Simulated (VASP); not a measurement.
# Zr3Si (P6_3/mmc) in VASP: relaxation of cell and atoms with PBEsol

Aim: the relaxation of cell and atoms of Zr3Si with PBEsol.

Program: VASP 6.6.1. These are calculated values, not measurements. Logs are shortened: lines on timing, memory, paths and dates and some standing lists are left out, and cuts for length are marked.

## Step 1: The cell of the first run

Symmetry: P6_3/mmc, No. 194, hexagonal system. Conventional cell: a = 6.032 Å, b = 6.032 Å, c = 4.886 Å, α = 90.00°, β = 90.00°, γ = 120.00°. Within 3.8 Å of Zr (site symmetry mm2) lie 8 Zr at 2.91 to 3.13 Å and 4 Si at 2.96 to 3.02 Å. Within 3.9 Å of Si (site symmetry -6m2) lie 12 Zr at 2.96 to 3.02 Å.

## Step 2: Relaxation of cell and atoms, PBEsol

File INCAR:

```
PREC = Accurate
ENCUT = 600
EDIFF = 1E-7
ISMEAR = 0
SIGMA = 0.1
LREAL = False
LASPH = True
NELM = 100
ALGO = Fast
ISIF = 3
LWAVE = False
LCHARG = False
GGA = PS
IBRION = 2
NSW = 80
EDIFFG = -0.01
```

File KPOINTS:

```
regular mesh
0
Gamma
  6 6 8
```

File POSCAR:

```
Zr3Si
1.0
    6.0318446561      0.0000000000      0.0000000000
   -3.0159223280      5.2237307038      0.0000000000
    0.0000000000      0.0000000000      4.8861472280
Zr Si
6 2
Direct
    0.3454959989      0.1727479995      0.7500000000
    0.8272520005      0.1727479995      0.7500000000
    0.8272520005      0.6545040011      0.7500000000
    0.6545040011      0.8272520005      0.2500000000
    0.1727479995      0.8272520005      0.2500000000
    0.1727479995      0.3454959989      0.2500000000
    0.3333333333      0.6666666667      0.7500000000
    0.6666666667      0.3333333333      0.2500000000
```

Potentials or basis: VASP PAW PBE potentials, release 64 (Zr_sv, Si).

Launch:

```console
> cat potpaw_PBE.64/Zr_sv/POTCAR potpaw_PBE.64/Si/POTCAR > POTCAR
> mpirun -np 1 vasp_std > vasp.out
```

OUTCAR:

```text
PREC = Accurate
   ENCUT = 600
   EDIFF = 1E-7
   ISMEAR = 0
   LREAL = False
   LASPH = True
   NELM = 100
   ISIF = 3
   GGA = PS
   IBRION = 2
   NSW = 80
   EDIFFG = -0.01

 ion  position               nearest neighbor table
   1  0.345  0.173  0.750-   3 2.91   2 2.91   8 2.96   8 2.96   7 3.02   7 3.02   6 3.04   6 3.04
                             5 3.04   5 3.04   3 3.13   2 3.13
   2  0.827  0.173  0.750-   3 2.91   1 2.91   8 2.96   8 2.96   7 3.02   7 3.02   4 3.04   4 3.04
                             6 3.04   6 3.04   3 3.13   1 3.13
   3  0.827  0.655  0.750-   2 2.91   1 2.91   8 2.96   8 2.96   7 3.02   7 3.02   4 3.04   4 3.04
                             5 3.04   5 3.04   2 3.13   1 3.13
   4  0.655  0.827  0.250-   6 2.91   5 2.91   7 2.96   7 2.96   8 3.02   8 3.02   3 3.04   3 3.04
                             2 3.04   2 3.04   6 3.13   5 3.13
   5  0.173  0.827  0.250-   6 2.91   4 2.91   7 2.96   7 2.96   8 3.02   8 3.02   1 3.04   1 3.04
                             3 3.04   3 3.04   6 3.13   4 3.13
   6  0.173  0.345  0.250-   5 2.91   4 2.91   7 2.96   7 2.96   8 3.02   8 3.02   1 3.04   1 3.04
                             2 3.04   2 3.04   5 3.13   4 3.13
   7  0.333  0.667  0.750-   5 2.96   5 2.96   6 2.96   6 2.96   4 2.96   4 2.96   1 3.02   1 3.02
                             2 3.02   2 3.02   3 3.02   3 3.02
   8  0.667  0.333  0.250-   2 2.96   2 2.96   3 2.96   3 2.96   1 2.96   1 2.96   4 3.02   4 3.02
                             5 3.02   5 3.02   6 3.02   6 3.02

  LATTYP: Found a hexagonal cell.
 ALAT       =     6.0318446561
 C/A-ratio  =     0.8100585321

  Lattice vectors:

 A1 = (   6.0318446561,   0.0000000000,   0.0000000000)
 A2 = (  -3.0159223280,   5.2237307038,   0.0000000000)
 A3 = (   0.0000000000,   0.0000000000,   4.8861472280)

Analysis of symmetry for initial positions (statically):
=====================================================================
 Subroutine PRICEL returns:
 Original cell was already a primitive cell.

 Routine SETGRP: Setting up the symmetry group for a
 hexagonal supercell.

 Subroutine GETGRP returns: Found 24 space group operations
 (whereof 12 operations were pure point group operations)
 out of a pool of 24 trial point group operations.

The static configuration has the point symmetry D_3d.
 The point group associated with its full space group is D_6h.

Analysis of symmetry for dynamics (positions and initial velocities):
=====================================================================
 Subroutine PRICEL returns:
 Original cell was already a primitive cell.

 Routine SETGRP: Setting up the symmetry group for a
 hexagonal supercell.

 Subroutine GETGRP returns: Found 24 space group operations
 (whereof 12 operations were pure point group operations)
 out of a pool of 24 trial point group operations.

The dynamic configuration has the point symmetry D_3d.
 The point group associated with its full space group is D_6h.

 Subroutine INISYM returns: Found 24 space group operations
 (whereof 12 operations are pure point group operations),
 and found     1 'primitive' translations

----------------------------------------------------------------------------------------

                                     Primitive cell

  volume of cell :     153.9563

  direct lattice vectors                    reciprocal lattice vectors
     6.031844656  0.000000000  0.000000000     0.165786763  0.095717032  0.000000000
    -3.015922328  5.223730704  0.000000000     0.000000000  0.191434064  0.000000000
     0.000000000  0.000000000  4.886147228     0.000000000  0.000000000  0.204660227

  length of vectors
     6.031844656  6.031844656  4.886147228     0.191434064  0.191434064  0.204660227

  position of ions in fractional coordinates (direct lattice)
     0.345495999  0.172747999  0.750000000
     0.827252001  0.172747999  0.750000000
     0.827252001  0.654504001  0.750000000
     0.654504001  0.827252001  0.250000000
     0.172747999  0.827252001  0.250000000
     0.172747999  0.345495999  0.250000000
     0.333333333  0.666666667  0.750000000
     0.666666667  0.333333333  0.250000000

  ion indices of the primitive-cell ions
   primitive index   ion index
                 1           1
                 2           2
                 3           3
                 4           4
                 5           5
                 6           6
                 7           7
                 8           8

----------------------------------------------------------------------------------------

 KPOINTS: regular mesh

Automatic generation of k-mesh.
 Grid dimensions read from file:
 generate k-points for:    6    6    8

 Generating k-lattice:

  Cartesian coordinates                     Fractional coordinates (reciprocal lattice)
     0.027631127  0.015952839  0.000000000     0.166666667  0.000000000  0.000000000
     0.000000000  0.031905677  0.000000000     0.000000000  0.166666667  0.000000000
     0.000000000  0.000000000  0.025582528     0.000000000  0.000000000  0.125000000

  Length of vectors
     0.031905677  0.031905677  0.025582528

  Shift w.r.t. Gamma in fractional coordinates (k-lattice)
     0.000000000  0.000000000  0.000000000

 Subroutine IBZKPT returns following result:
 ===========================================

 Found     35 irreducible k-points:

 Following reciprocal coordinates:
            Coordinates               Weight
  0.000000  0.000000  0.000000      1.000000
  0.166667  0.000000  0.000000      6.000000
  0.333333  0.000000  0.000000      6.000000
  0.500000  0.000000  0.000000      3.000000
  0.166667  0.166667  0.000000      6.000000
  0.333333  0.166667  0.000000     12.000000
[... 16 lines left out ...]
  0.166667  0.000000  0.375000     12.000000
  0.333333  0.000000  0.375000     12.000000
 [... further k-points ...]
   k-points           NKPTS =     35   k-points in BZ     NKDIM =     35   number of bands    NBANDS=     48
   number of dos      NEDOS =    301   number of ions     NIONS =      8
   total plane-waves  NPLWV =  92160
   dimension x,y,z NGX =    48 NGY =   48 NGZ =   40
   dimension x,y,z NGXF=    96 NGYF=   96 NGZF=   80
   ions per type =               6   2
   NGX,Y,Z   is equivalent  to a cutoff of  13.23, 13.23, 13.61 a.u.
   NGXF,Y,Z  is equivalent  to a cutoff of  26.46, 26.46, 27.22 a.u.
 SYSTEM =  unknown system
   PREC   = accura    normal or accurate (medium, high low for compatibility)
   ISTART =      0    job   : 0-new  1-cont  2-samecut
   ICHARG =      2    charge: 1-file 2-atom 10-const
   ISPIN  =      1    spin polarized calculation?
   LNONCOLLINEAR =      F non collinear calculations
   LSORBIT =      F    spin-orbit coupling
   LASPH  =      T    aspherical Exc in radial PAW
   ENCUT  =  600.0 eV  44.10 Ry    6.64 a.u.  12.05 12.05  9.76*2*pi/ulx,y,z
   NELM   =    100;   NELMIN=  2; NELMDL= -5     # of ELM steps
   EDIFF  = 0.1E-06   stopping-criterion for ELM
   LREAL  =      F    real-space projection
   EDIFFG = -.1E-01   stopping-criterion for IOM
   NSW    =     80    number of steps for IOM
   IBRION =      2    ionic relax: 0-MD 1-quasi-New 2-CG
   NFREE  =      1    steps in history (QN), initial steepest desc. (CG)
   ISIF   =      3    stress and relaxation
   ISYM   =      2    0-nonsym 1-usesym 2-fastsym
   POTIM  = 0.5000    time-step for ionic-motion
   TEBEG  =    0.0;   TEEND  =   0.0 temperature during run
   PSTRESS=    0.0 pullay stress
   NELECT =      80.0000    total number of electrons
   NUPDOWN=      -1.0000    fix difference up-down
   EMIN   =  10.00;   EMAX   =-10.00  energy-range for DOS
   EFERMI =   0.00;   METHOD = LEGACY
   ISMEAR =     0;   SIGMA  =   0.10  broadening in eV -4-tet -1-fermi 0-gaus
   EFERMI_NEDOS =   21; number of points for ismear=-14 and -15
   IALGO  =     68    algorithm
   IMIX   =      4    mixing-type and parameters
     AMIX     =   0.40;   BMIX     =  1.00
     AMIX_MAG =   1.60;   BMIX_MAG =  1.00
  volume/ion in A,a.u.               =      19.24       129.87
  Fermi-wavevector in a.u.,A,eV,Ry     =   1.316151  2.487164 23.568734  1.732253
  Thomas-Fermi vector in A             =   2.446283
   LORBIT       =      0    0 simple, 1 ext, 2 COOP (PROOUT), +10 PAW based schemes
   GGA     = PS    functional components
   LHFCALC =     F    Hartree Fock is set to
   AEXX    =    0.0000 exact exchange contribution
   IVDW    =     0    specifies the selected vdW correction
   LEPSILON=     F    determine dielectric tensor
   LRPA    =     F    only Hartree local field effects (RPA)
 conjugate gradient relaxation of ions
 non-spin polarized calculation
 RMM-DIIS sequential band-by-band and
 Gauss-broadening in eV      SIGMA  =   0.10
  energy-cutoff  :      600.00
  volume of cell :      153.96
 maximum number of plane-waves:      5184
   NGX = 25   NGY = 25   NGZ = 19

--------------------------------------- Ionic step        1  -------------------------------------------

 number of electron      80.0000000 magnetization

 Free energy of the ion-electron system (eV)
  ---------------------------------------------------
  ext. energy  EPLUGINS =         0.00000000
  ---------------------------------------------------
  free energy    TOTEN  =       -69.35627656 eV

  energy without entropy =      -69.32212632  energy(sigma->0) =      -69.33920144

 E-fermi :  10.0029     XC(G=0): -11.6244

 val. band max:        9.9992350850   @ k =   0.1667   0.0000   0.3750
 cond. band min:      10.0030975090   @ k =   0.1667   0.1667   0.3750
 fundamental gap:      0.0038624240
 Fermi energy:        10.0029165377

 k-point     1 :       0.0000    0.0000    0.0000
  band No.  band energies     occupation
      1     -38.4848      2.00000
      2     -38.3038      2.00000
      3     -38.2798      2.00000
      4     -38.2798      2.00000
      5     -38.1932      2.00000
      6     -38.1932      2.00000
[... 1380 lines left out ...]
  energy  without entropy=      -69.3242715977  energy(sigma->0) =      -69.34170580

--------------------------------------- Ionic step        5  -------------------------------------------

 number of electron      80.0000000 magnetization

 Free energy of the ion-electron system (eV)
  ---------------------------------------------------
  ext. energy  EPLUGINS =         0.00000000
  ---------------------------------------------------
  free energy    TOTEN  =       -69.35919248 eV

  energy without entropy =      -69.32431065  energy(sigma->0) =      -69.34175157

 E-fermi :   9.9824     XC(G=0): -11.6176

 val. band max:        9.9669503970   @ k =   0.1667   0.1667   0.3750
 cond. band min:       9.9888639922   @ k =   0.3333   0.0000   0.2500
 fundamental gap:      0.0219135953
 Fermi energy:         9.9824332858

 k-point     1 :       0.0000    0.0000    0.0000
  band No.  band energies     occupation
      1     -38.5029      2.00000
      2     -38.3263      2.00000
      3     -38.2967      2.00000
      4     -38.2967      2.00000
      5     -38.2123      2.00000
      6     -38.2123      2.00000
[... 1250 lines left out ...]
  FREE ENERGIE OF THE ION-ELECTRON SYSTEM (eV)
  ---------------------------------------------------
  free  energy   TOTEN  =       -69.3591924847 eV

  energy  without entropy=      -69.3243106454  energy(sigma->0) =      -69.34175157

 reached required accuracy - stopping structural energy minimisation
```

Run time: 23 min. Hardware: 1 thread of Intel Xeon Platinum 8559C (Emerald Rapids), shared host; peak memory 0.47 GiB.

Results:

| Quantity | Value |
| --- | --- |
| Free energy | -69.3592 eV |
| Relaxed volume | 19.27 Å³/atom |
| Relaxed cell | a = 6.018 Å, b = 6.018 Å, c = 4.916 Å, α = 90.00°, β = 90.00°, γ = 120.00° |
| Space group after relaxing (to 0.1 Å) | P6_3/mmc (No. 194) |
| Energy gained by relaxing | 0.4 meV/atom |
| Ionic steps | 5 |
| Pressure after relaxing | 0.0 GPa |
| Largest force after relaxing | 0.008 eV/Å |
| Band gap on the k mesh | zero (bands 40 and 41 overlap by 0.59 eV) |

Forces in eV/Å, atoms in the order of the input:
```
Zr  -0.007 -0.004  0.000
Zr   0.007 -0.004  0.000
Zr   0.000  0.008  0.000
Zr   0.007  0.004  0.000
Zr  -0.007  0.004  0.000
Zr   0.000 -0.008  0.000
Si   0.000  0.000  0.000
Si   0.000  0.000  0.000
```

Step by step:
```tsv
step	energy change (eV)	largest force (eV/Å)	pressure (GPa)	volume (Å³)
1	0.0000	0.0454	0.22	153.96
2	-0.0021	0.0301	-0.25	154.54
3	-0.0021	0.0282	-0.30	154.61
4	-0.0029	0.0030	0.09	154.08
5	-0.0029	0.0075	0.01	154.19
```

Final structure:
```
CELL_PARAMETERS angstrom
6.01798 0.00000 0.00000
-3.00899 5.21172 0.00000
0.00000 0.00000 4.91605
ATOMIC_POSITIONS crystal
Zr 0.34463 0.17232 0.75000
Zr 0.82768 0.17232 0.75000
Zr 0.82768 0.65537 0.75000
Zr 0.65537 0.82768 0.25000
Zr 0.17232 0.82768 0.25000
Zr 0.17232 0.34463 0.25000
Si 0.33333 0.66667 0.75000
Si 0.66667 0.33333 0.25000
```

Caveat: the PAW data sets were made with another functional, which shifts forces and pressure a little.

The gap in the log of VASP goes by the Fermi energy; the results here count the filled bands.